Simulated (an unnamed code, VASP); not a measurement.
**One calculation of SiC, two programs**

The input POSCAR:

```
SiC
1.0
    0.0000000000      2.4403553397      1.7253312252
    2.4403553397      0.0000000000      1.7253312252
    2.4403553397      2.4403553397      0.0000000000
Si C
1 1
Direct
    0.0000000000      0.0000000000      0.0000000000
    0.7500000000      0.7500000000      0.7500000000
```

The input INCAR.step1:

```
PREC = Accurate ; ENCUT = 520
ISMEAR = 0 ; SIGMA = 0.05
LREAL = F ; LASPH = T
NELM = 80 ; NBANDS = 11
GGA = PE ; ALGO = Normal
EDIFF = 1E-4 ; LWAVE = T
LCHARG = F
```

File INCAR.step2:

```
PREC = Accurate ; ENCUT = 520
EDIFF = 1E-7 ; ISMEAR = 0
SIGMA = 0.05 ; LREAL = F
LASPH = T ; NELM = 80
ALGO = Normal ; ISIF = 2
LWAVE = F ; LCHARG = F
METAGGA = R2SCAN ; LMIXTAU = T
NBANDS = 11 ; ISTART = 1
```

The input KPOINTS:

```
regular mesh
0
Gamma
  12 12 12
```

Input for the unnamed code:

```yaml
crystal:
  lattice:
    - [0.0, 2.4403553397, 1.7253312252]
    - [2.4403553397, 0.0, 1.7253312252]
    - [2.4403553397, 2.4403553397, 0.0]
  atoms:
    - { symbol: Si, position: [0.0, 0.0, 0.0] }
    - { symbol: C, position: [0.75, 0.75, 0.75] }
basis:
  ecutwfc: 500
kpoints:
  mp_grid: { grid: [12, 12, 12] }
hamiltonian:
  xc: r2scan
scf:
  occupations: { method: gaussian, width: 0.05 }
output:
  forces: true
  stress: true
  eigenvalues: true
```

Alike in both runs: task single point; functional r2SCAN; k mesh 12 × 12 × 12; occupations gaussian, width 0.05 eV; no spin polarisation.

|  | VASP | unnamed code |
| --- | --- | --- |
| version | VASP 6.6.1 | unnamed code |
| potentials or method | VASP PAW PBE potentials, release 64 (Si, C) | scalar-relativistic, plane waves, PAW |
| plane-wave cutoff (eV) | 520 | 500 |
| valence electrons in the cell | 8 | 8 |

```csv
,VASP,unnamed code,unnamed code less VASP
gap on the k mesh at the Fermi level (eV),none,none,-
pressure (GPa),-8.0,-7.9,+0.07
"traceless stress, the component that is largest in VASP (GPa)",37.08,36.90,-0.176
```

VASP's potentials were made for PBE, not for r2SCAN. A gap of «none» marks a metal or a gap that the smearing closes. The functional is the same, so the differences come from potentials, cutoffs and numerics.

Run times:

- unnamed code: 5.3 s of wall time on 1 thread of an Intel Xeon at 2.7 GHz, started by `dft run input.yaml --threads 1 --pin off --max-ram 2560MiB --backend cpu --events-out ev --progress --plain --runs-dir out`.

Each time is that of a single run on a host shared with other jobs, which can slow it. A run may also have computed things that aren't shown. The unnamed code was a development build.
